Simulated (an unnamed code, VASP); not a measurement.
Mg5NiS6: VASP beside the unnamed code

```
Mg Ni S
1.0
     3.66332    0.00000    0.00000
    -1.83166    3.17252    0.00000
     0.00000    0.00000   17.79511
Mg Ni S
5 1 6
Direct
  0.33333 0.66667 0.84088
  0.66667 0.33333 0.67051
  0.00000 0.00000 0.50000
  0.33333 0.66667 0.32949
  0.66667 0.33333 0.15912
  0.00000 0.00000 0.00000
  0.66667 0.33333 0.92743
  0.33333 0.66667 0.07257
  0.00000 0.00000 0.75570
  0.33333 0.66667 0.58523
  0.66667 0.33333 0.41477
  0.00000 0.00000 0.24430
```

Alike in both runs: functional PBE; k mesh 12 × 12 × 2; occupations gaussian, width 0.02 eV; collinear spin.

The unnamed code relaxed the structure, and its values are those at the end. VASP's run is a single point on that final structure, the one shown.

|  | VASP | unnamed code |
| --- | --- | --- |
| version | VASP 6.6.1 | unnamed code |
| potentials or method | VASP PAW PBE potentials, release 64 (Mg, Ni, S), cutoff 600 eV | scalar-relativistic, plane waves, PAW |
| valence electrons in the cell | 56 | 104 |

|  | VASP | unnamed code | unnamed code less VASP |
| --- | --- | --- | --- |
| gap on the k mesh at the Fermi level (eV) | 0.29 | 0.32 | +0.028 |
| least direct gap on the mesh (eV) | 0.70 | 0.73 | +0.027 |
| pressure (GPa) | -0.2 | 0.0 | +0.23 |
| rms of the force components (eV/Å) | 0.004 | 0.002 | -0.0024 |
| net moment per atom (μB) | 0.17 | 0.17 | 0.000 |
| size of the moment on the site where the two differ most (μB) | 1.29 | 1.32 | +0.031 |

Site moments also hang on the region over which each program counts them. The functional is the same, so the differences come from potentials, cutoffs and numerics. VASP's potentials hold 56 valence electrons a cell and the unnamed code's 104, so a difference there can come from the potentials and not from the codes.

Run times:

- unnamed code: 86 s of wall time on 4 threads of an Intel Xeon at 2.5 GHz (Skylake/Cascade Lake), started by `dft run input.yaml --threads 4 --pin off --max-ram 8192MiB --backend cpu --events-out ev --progress --plain --runs-dir out`.

Each run was timed once on a host shared with other jobs, which can slow it. The unnamed code's time covers its whole relaxation, of 2 steps. The unnamed code was a development build.
